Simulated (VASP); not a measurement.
Write the native input for VASP 6.6.1 that does the following.

* Task: single point
* Functional: PBEsol
* Potentials or basis: VASP PAW PBE potentials, release 64 (La, C)
* Cutoff: 600 eV
* k mesh: 10 × 10 × 10
* Occupations: gaussian, width 0.05 eV
* Spin: no spin polarisation
* Dipole correction: no
* Further INCAR settings: ALGO = Normal; EDIFF = 1e-06; NBANDS = 14

The structure of LaC lies in POSCAR:

```
LaC
1.0
    3.2316269513      0.0000000000      0.0000000000
    0.0000000000      3.2316269513      0.0000000000
    0.0000000000      0.0000000000      3.2316269513
La C
1 1
Direct
    0.0000000000      0.0000000000      0.0000000000
    0.5000000000      0.5000000000      0.5000000000
```

These files were run (other wordings do the same):

INCAR

```
  PREC = Accurate
  ENCUT = 600
  EDIFF = 1E-6
  ISMEAR = 0
  SIGMA = 0.05
  LREAL = False
  LASPH = True
  NELM = 200
  ALGO = Normal
  ISIF = 2
  LWAVE = False
  LCHARG = True
  GGA = PS
  LELF = True
  LVHAR = True
  NBANDS = 14
  GGA_COMPAT = False
  LMAXMIX = 6
```

KPOINTS

```
regular mesh
0
Gamma
  10 10 10
```

Potentials or basis: VASP PAW PBE potentials, release 64 (La, C).

The run is started by

```bash
$ cat potpaw_PBE.64/La/POTCAR potpaw_PBE.64/C/POTCAR > POTCAR
$ mpirun -np 1 vasp_std > vasp.out
```

It gave:

- Pressure: -0.1 GPa
- Band gap on the k mesh: zero (an odd number of electrons rules out a gap without spin polarisation)

Caveat: the PAW data sets were made with another functional, which shifts forces and pressure a little; spin-orbit coupling is left out, which moves the levels of the heavy elements; an odd number of electrons without spin polarisation forces a metal; a magnetic or distorted state may lie lower.

It took 35 s on 1 thread of Intel Xeon 8481C, on a shared host, peak memory 0.2 GiB.
